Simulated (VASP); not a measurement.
**PbS2: single point with r2SCAN**

The system is PbS2.

```
Pb S
1.0
     1.91562    1.10599    5.40567
    -1.91562    1.10599    5.40567
     0.00000   -2.21197    5.40567
Pb S
1 2
Direct
  0.99876 0.99876 0.99876
  0.43780 0.43780 0.43780
  0.23010 0.23010 0.23010
```

```yaml
Program: VASP 6.6.1
Task: single point
Functional: r2SCAN
Potentials_or_basis: VASP PAW PBE potentials, release 64 (Pb_d, S)
Cutoff: 550 eV
k_mesh: 6 × 6 × 6
Occupations: fermi-dirac, width 0.02 eV
Spin: no spin polarisation
```

The pressure is 0.9 GPa and the largest force is 0.093 eV/Å. The band gap on the k mesh is zero (band 13 reaches 5.91 eV, above the bottom of band 14 at 4.82 eV).

Forces on the atoms (eV/Å):
```
Pb   0.000  0.000  0.037
S    0.000  0.000 -0.093
S    0.000  0.000  0.056
```

Stress tensor (GPa, compression positive):
```
0.78 0.00 0.00
0.00 0.78 0.00
0.00 0.00 1.25
```

Levels at points of the mesh, in eV from the Fermi level:
| k point | band 10 | band 11 | band 12 | band 13 | band 14 | band 15 | band 16 | band 17 |
| --- | --- | --- | --- | --- | --- | --- | --- | --- |
| (0.00, 0.00, 0.00) | -1.49 | -1.15 | -1.15 | -1.13 | -0.65 | 4.95 | 4.95 | 4.97 |
| (0.50, 0.00, 0.00) | -2.91 | -2.26 | -2.13 | -2.08 | 0.36 | 2.56 | 4.99 | 6.08 |
| (0.50, 0.50, 0.00) | -3.29 | -3.03 | -2.03 | -0.46 | 0.86 | 3.69 | 4.47 | 5.11 |
| (0.50, 0.50, 0.50) | -1.96 | -1.96 | -0.49 | -0.49 | 1.16 | 4.10 | 4.58 | 4.58 |

Run time: 6.9 min on 1 thread of AMD EPYC 7R43 64-Core Processor (Zen 3), on a shared host, peak memory 0.32 GiB.

Caveat: the PAW data sets were made with another functional, which shifts forces and pressure a little; spin-orbit coupling is left out, which moves the levels of the heavy elements.
